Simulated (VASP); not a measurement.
Wanted: the native input for a VASP 6.6.1 run.

```yaml
Task: single point
Functional: r2SCAN
Potentials_or_basis: VASP PAW PBE potentials, release 64 (Cu, S, O)
Cutoff: 520 eV
k_mesh: 3 × 3 × 4, shifted
Occupations: fermi-dirac, width 0.1 eV
Spin: no spin polarisation
Dipole_correction: no
Further_INCAR_settings: LREAL = Auto; ALGO = Normal; EDIFF = 1e-06; NBANDS = 72
```

The system is Cu2SO5.

```xyz
16
Lattice="6.2904 0.5668 0.0431 0.6610 6.8690 0.4822 1.5960 0.3003 5.0351" Properties=species:S:1:pos:R:3 pbc="T T T"
Cu    4.2400    3.9088    3.8919
Cu    6.0717    4.3951    1.0986
Cu    5.4017    6.3626    4.4786
Cu    2.9010    1.5147    4.8915
S     7.9478    7.1180    4.7944
S     2.4369    0.5163    2.3142
O     5.3303    1.7704    3.6372
O     1.8253    5.2983    0.7641
O     6.3328    2.0595    1.9520
O     3.7809    1.0644    0.5493
O     2.6684    2.7287    1.1613
O     7.1264    2.4578    3.7171
O     3.4117    4.5132    1.6493
O     2.1166    3.1928    2.9736
O     6.7179    4.3998    3.8117
O     4.3817    2.3170    1.9887
```

These files were run (other wordings do the same):

POSCAR

```
Cu2SO5
1.0
    6.2904390000      0.5668360000      0.0430690000
    0.6609950000      6.8689740000      0.4821810000
    1.5960060000      0.3002510000      5.0351000000
Cu S O
4 2 10
Direct
    0.4383760000      0.5013590000      0.7211980000
    0.8663840000      0.5614950000      0.1570030000
    0.5660540000      0.8444290000      0.8037670000
    0.2020300000      0.1621280000      0.9542170000
    0.9495950000      0.9204800000      0.8559150000
    0.2686940000      0.0331430000      0.4541370000
    0.6514960000      0.1733750000      0.7001970000
    0.1913240000      0.7521360000      0.0780910000
    0.8933120000      0.2103780000      0.3598860000
    0.5662020000      0.1041190000      0.0942770000
    0.3372510000      0.3609730000      0.1931890000
    0.9273790000      0.2504140000      0.7063280000
    0.4107520000      0.6115370000      0.2654740000
    0.1523780000      0.4282770000      0.5482540000
    0.8339800000      0.5412000000      0.6980590000
    0.5754800000      0.2739210000      0.3638050000
```

INCAR.step1

```
SYSTEM = Cu2SO5
PREC = Accurate
ENCUT = 520
ISMEAR = -1
SIGMA = 0.1
LREAL = Auto
LASPH = .True.
NELM = 60
NBANDS = 72
GGA = PE
ALGO = Normal
EDIFF = 1E-4
LWAVE = .True.
LCHARG = .False.
```

INCAR.step2

```
SYSTEM = Cu2SO5
PREC = Accurate
ENCUT = 520
EDIFF = 1E-6
ISMEAR = -1
SIGMA = 0.1
LREAL = Auto
LASPH = .True.
NELM = 60
ALGO = Normal
ISIF = 2
LWAVE = .False.
LCHARG = .False.
METAGGA = R2SCAN
LMIXTAU = .True.
NBANDS = 72
ISTART = 1
```

KPOINTS

```
Automatic mesh
0
Gamma
  3 3 4
  0.5 0.5 0.5
```

Potentials or basis: VASP PAW PBE potentials, release 64 (Cu, S, O).

Command:

```console
$ cat potpaw_PBE.64/Cu/POTCAR potpaw_PBE.64/S/POTCAR potpaw_PBE.64/O/POTCAR > POTCAR
$ cp INCAR.step1 INCAR
$ mpirun -np 1 vasp_std > vasp.out
$ cp INCAR.step2 INCAR
$ mpirun -np 1 vasp_std > vasp.out
```

Results of the run:

The pressure is -15.1 GPa. The largest force is 2.429 eV/Å. The band gap on the k mesh is zero (bands 58 and 59 overlap by 0.01 eV).

Caveat: the PAW data sets were made with another functional, which shifts forces and pressure a little; semilocal functionals often make such compounds metallic where correlation or magnetic order opens a gap, which also shifts bond lengths.

Run time: 36 min on 1 thread of AMD EPYC 7R13 Processor (Zen 3), with other jobs on the host, peak memory 0.4 GiB.
